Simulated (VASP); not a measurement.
Wanted: the native input for a VASP 6.6.1 run.

```yaml
Task: single point
Functional: PBE
Potentials_or_basis: VASP PAW PBE potentials, release 64 (Be, C, N)
Cutoff: 520 eV
k_mesh: 6 × 6 × 4
Occupations: gaussian, width 0.1 eV
Spin: collinear spin, ferromagnetic start
Starting_moments: "[0.0, 0.0, 1.0, 1.0] μB"
Dipole_correction: no
Further_INCAR_settings: ALGO = Normal; EDIFF = 1e-06; NBANDS = 18
```

The structure of Be2CN lies in POSCAR:

```
Be2CN
1.0
    2.8042218200      0.0000000000      0.0000000000
   -1.4021109100      2.4285273300      0.0000000000
    0.0000000000      0.0000000000      4.6449013800
Be C N
2 1 1
Direct
    0.0000000000      0.0000000000      0.0000000000
    0.3333333300      0.6666666700      0.5166264300
    0.0000000000      0.0000000000      0.3758960300
    0.3333333300      0.6666666700      0.8820809100
```

One way to write it, as run:

INCAR

```
SYSTEM = Be2CN
ALGO = Normal ; EDIFF = 1E-6
ENCUT = 520 ; GGA = PE
ISIF = 2 ; ISMEAR = 0
ISPIN = 2 ; LASPH = .TRUE.
LCHARG = .FALSE. ; LORBIT = 11
LREAL = .FALSE. ; LWAVE = .FALSE.
MAGMOM = 0 0 1 1 ; NBANDS = 18
NELM = 150 ; PREC = Accurate
SIGMA = 0.1
```

KPOINTS

```
k-points
0
G
  6 6 4
  0 0 0
```

Potentials or basis: VASP PAW PBE potentials, release 64 (Be, C, N).

The run is started by

```console
$ cat potpaw_PBE.64/Be/POTCAR potpaw_PBE.64/C/POTCAR potpaw_PBE.64/N/POTCAR > POTCAR
$ mpirun -np 1 vasp_std > vasp.out
```

It gave:

The pressure is 10.1 GPa, the largest force is 1.918 eV/Å and the net moment is 0.37 μB per cell. The site moments are Be +0.04, +0.02; C +0.10; N +0.12 μB. The valence electrons inside the program's atomic spheres are Be 1.31, 1.36; C 2.35; N 3.72.

Caveat: the k points lie up to 0.43 Å⁻¹ apart; forces of over 1 eV/Å act on the atoms, so gaps and moduli don't describe the material at rest.

Run time: 27 s on 1 thread of Intel Xeon 6975P-C, on a shared host, peak memory 0.17 GiB.
